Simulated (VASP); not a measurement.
NaCl: relaxation of cell and atoms with r2SCAN+rVV10

The system is NaCl.

```xyz
2
Lattice="0.0000 2.4372 2.4372 2.4372 0.0000 2.4372 2.4372 2.4372 0.0000" Properties=species:S:1:pos:R:3 pbc="T T T"
Na    0.0000    0.0000    0.0000
Cl    2.4372    2.4372    2.4372
```

* Program: VASP 6.6.1
* Task: relaxation of cell and atoms
* Functional: r2SCAN
* Dispersion: rVV10
* Potentials or basis: VASP PAW PBE potentials, release 64 (Na_pv, Cl)
* Cutoff: 550 eV
* k mesh: 8 × 8 × 8
* Occupations: gaussian, width 0.02 eV
* Spin: no spin polarisation
* Target pressure: 30 GPa
* Dipole correction: no
* Further INCAR settings: ALGO = Normal; EDIFF = 1e-07; IBRION = 2; EDIFFG = -0.002; NSW = 100; ISIF = 3

- Relaxed volume: 14.45 Å³/atom
- Relaxed cell: a = 3.445 Å, b = 3.445 Å, c = 3.445 Å, α = 60.00°, β = 60.00°, γ = 60.00°
- Space group after relaxing (to 0.1 Å): Fm-3m (No. 225)
- Energy change on relaxing (the run minimises the enthalpy): +4.6 meV/atom
- Ionic steps: 4
- Pressure after relaxing: 30.0 GPa
- Band gap on the k mesh: 7.63 eV (least direct gap 8.41 eV)

Step by step:
```
step  energy change (eV)  largest force (eV/Å)  pressure (GPa)  volume (Å³)
   1              0.0000                0.0000           29.75        28.95
   2              0.0177                0.0000           30.23        28.86
   3              0.0135                0.0000           30.12        28.88
   4              0.0092                0.0000           30.00        28.90
```

Final structure:
```yaml
crystal:
  lattice:
    - [0.00000, 2.43577, 2.43577]
    - [2.43577, 0.00000, 2.43577]
    - [2.43577, 2.43577, 0.00000]
  atoms:
    - { symbol: Na, position: [0.00000, 0.00000, 0.00000] }
    - { symbol: Cl, position: [0.50000, 0.50000, 0.50000] }
```

Levels at points of the mesh, in eV from the valence-band top:
| k point | band 3 | band 4 | band 5 | band 6 | band 7 | band 8 | band 9 | band 10 | band 11 |
| --- | --- | --- | --- | --- | --- | --- | --- | --- | --- |
| (0.00, 0.00, 0.00) | -21.15 | -14.78 | 0.00 | 0.00 | 0.00 | 8.41 | 11.74 | 11.74 | 11.74 |
| (0.50, 0.00, 0.00) | -21.16 | -13.60 | -3.75 | -0.70 | -0.70 | 8.53 | 12.60 | 12.60 | 15.67 |
| (0.50, 0.50, 0.00) | -21.20 | -13.61 | -3.23 | -1.19 | -1.19 | 7.63 | 9.62 | 16.07 | 17.47 |

Run time: 6.4 min on 1 thread of Intel(R) Xeon(R) Processor (Emerald Rapids), on a shared host, peak memory 0.26 GiB.

Caveat: the cell is relaxed towards a set pressure, so the run minimises the enthalpy, not the energy; the PAW data sets were made with another functional, which shifts forces and pressure a little. A k mesh can miss the band edges.
